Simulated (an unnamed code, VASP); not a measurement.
## Two plane-wave programs on Sn2TeO2

File INCAR:

```
SYSTEM = Sn2TeO2
  ALGO = Normal
  EDIFF = 1E-7
  EDIFFG = -0.04
  ENCUT = 600
  GGA = PE
  IBRION = 2
  ISIF = 3
  ISMEAR = 0
  LASPH = .TRUE.
  LCHARG = .FALSE.
  LREAL = .FALSE.
  LWAVE = .FALSE.
  NELM = 100
  NSW = 90
  PREC = Accurate
  SIGMA = 0.1
```

File KPOINTS:

```
k-points
0
G
  2 2 4
  0 0 0
```

Contents of POSCAR:

```
Sn2TeO2
1.0
    7.5969625800      0.0000000000      0.0000000000
    0.0000000000      7.5969625800      0.0000000000
    0.0000000000      0.0000000000      3.8284894500
Sn Te O
4 2 4
Direct
    0.6714325000      0.1714325000      0.5000000000
    0.3285675000      0.8285675000      0.5000000000
    0.1714325000      0.3285675000      0.5000000000
    0.8285675000      0.6714325000      0.5000000000
    0.5000000000      0.5000000000      0.0000000000
    0.0000000000      0.0000000000      0.0000000000
    0.1204662200      0.6204662200      0.0000000000
    0.8795337800      0.3795337800      0.0000000000
    0.6204662200      0.8795337800      0.0000000000
    0.3795337800      0.1204662200      0.0000000000
```

Input for the unnamed code:

```yaml
crystal:
  lattice:
    - [7.59696258, 0.0, 0.0]
    - [0.0, 7.59696258, 0.0]
    - [0.0, 0.0, 3.82848945]
  atoms:
    - { symbol: Sn, position: [0.6714325, 0.1714325, 0.5] }
    - { symbol: Sn, position: [0.3285675, 0.8285675, 0.5] }
    - { symbol: Sn, position: [0.1714325, 0.3285675, 0.5] }
    - { symbol: Sn, position: [0.8285675, 0.6714325, 0.5] }
    - { symbol: Te, position: [0.5, 0.5, 0.0] }
    - { symbol: Te, position: [0.0, 0.0, 0.0] }
    - { symbol: O, position: [0.12046622, 0.62046622, 0.0] }
    - { symbol: O, position: [0.87953378, 0.37953378, 0.0] }
    - { symbol: O, position: [0.62046622, 0.87953378, 0.0] }
    - { symbol: O, position: [0.37953378, 0.12046622, 0.0] }
basis:
  ecutwfc: 420
kpoints:
  mp_grid: { grid: [2, 2, 4] }
hamiltonian:
  xc: pbe
scf:
  occupations: { method: gaussian, width: 0.1 }
  lower_state_search: "off"
output:
  forces: true
  stress: true
  eigenvalues: true
relax:
  adjacent_minimum: "off"
  f_tol: 0.04
  max_steps: 70
  cell: { stress_tol: 0.4 }
```

Change from the starting cell: species swapped into the Er2InCu2 type (P4/mbm, No. 127).

Alike in both runs: task relaxation of cell and atoms; functional PBE; k mesh 2 × 2 × 4; occupations gaussian, width 0.1 eV; no spin polarisation.

|  | VASP | unnamed code |
| --- | --- | --- |
| version | VASP 6.6.1 | unnamed code |
| potentials or method | VASP PAW PBE potentials, release 64 (Sn_d, Te, O), cutoff 600 eV | scalar-relativistic, plane waves, PAW |
| valence electrons in the cell | 92 | 112 |

VASP gave:

| Property | Result |
| --- | --- |
| gap on the k mesh at the Fermi level, each at its own relaxed structure (eV) | none |
| relaxed volume (Å³/atom) | 18.09 |
| relaxed length of the cell vector where the two differ most in proportion (Å) | 7.439 |

Question: Which values does the unnamed code return?

Answer: gap on the k mesh at the Fermi level, each at its own relaxed structure (eV): none; relaxed volume (Å³/atom): 22.97; relaxed length of the cell vector where the two differ most in proportion (Å): 8.390.

A gap of «none» marks a metal or a gap that the smearing closes. One of these differences is far larger than is usual between the two programs; its cause wasn't traced. VASP's potentials hold 92 valence electrons a cell and the unnamed code's 112, so a difference there can come from the potentials and not from the codes.

The k mesh is coarse, so the values compare programs but aren't converged. Spin-orbit coupling is off throughout. Noted on VASP's run: the volume moved by over 15 %.

Time and hardware:

|  | unnamed code | VASP |
| --- | --- | --- |
| wall time | 80 s | not given |
| run on | 1 thread | 1 core |
| processor | Intel Xeon 6975P-C (Granite Rapids) | Intel Xeon Platinum 8559C (Emerald Rapids) |
| launch command | `dft run input.yaml --threads 1 --pin off --max-ram 2560MiB --backend cpu --events-out ev --progress --plain --runs-dir out` | `mpirun -np 1 vasp_std > vasp.out` |

Each time is that of a single run on a host shared with other jobs, which can slow it. The unnamed code's time covers its whole relaxation, of 14 steps. The unnamed code was a development build.
